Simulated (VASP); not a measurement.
Input of a VASP 6.6.1 run:

File INCAR:

```
SYSTEM = Ag
PREC = Accurate ; ENCUT = 400
EDIFF = 1E-6 ; ISMEAR = -1
SIGMA = 0.1 ; LREAL = .False.
LASPH = .True. ; NELM = 120
ALGO = Normal ; ISIF = 2
LWAVE = .False. ; LCHARG = .False.
GGA = PS ; NBANDS = 48
GGA_COMPAT = .False.
```

Contents of KPOINTS:

```
Automatic mesh
0
Gamma
  2 2 2
  0 0 0
```

POSCAR

```
Ag
1.0
    0.0000000000      4.0855000000      4.0855000000
    4.0855000000      0.0000000000      4.0855000000
    4.0855000000      4.0855000000      0.0000000000
Ag
7
Direct
   -0.0486038429      0.0486784971      0.2505597846
    0.0416459430      0.5921401297     -0.0667980663
    0.0073131808      0.4886217109      0.5018702729
    0.5115985803     -0.0074813364     -0.0023835516
    0.4077844817     -0.0415935626      0.5669821319
    0.5404299351      0.4594143924      0.0103396157
    0.5398315996      0.4602202913      0.4894299351
```

Potentials or basis: VASP PAW PBE potentials, release 64 (Ag).

Command:

```console
$ cat potpaw_PBE.64/Ag/POTCAR > POTCAR
$ mpirun -np 1 vasp_std > vasp.out
```

(1) Predict the largest force.

(2) Estimate the pressure.

(3) Estimate the band gap on the k mesh.

## Answers

(1) 0.004 eV/Å.

(2) -4.7 GPa.

(3) zero (an odd number of electrons rules out a gap without spin polarisation).

Caveat: the k points lie up to 0.67 Å⁻¹ apart, too coarse for converged energies and pressures of a metal; the PAW data sets were made with another functional, which shifts forces and pressure a little.

The PBEsol single point behind this (7 atoms in its input) took 58 s (wall time) on one MPI rank of Intel Xeon 8481C. The host was shared with other jobs, which can slow a run.
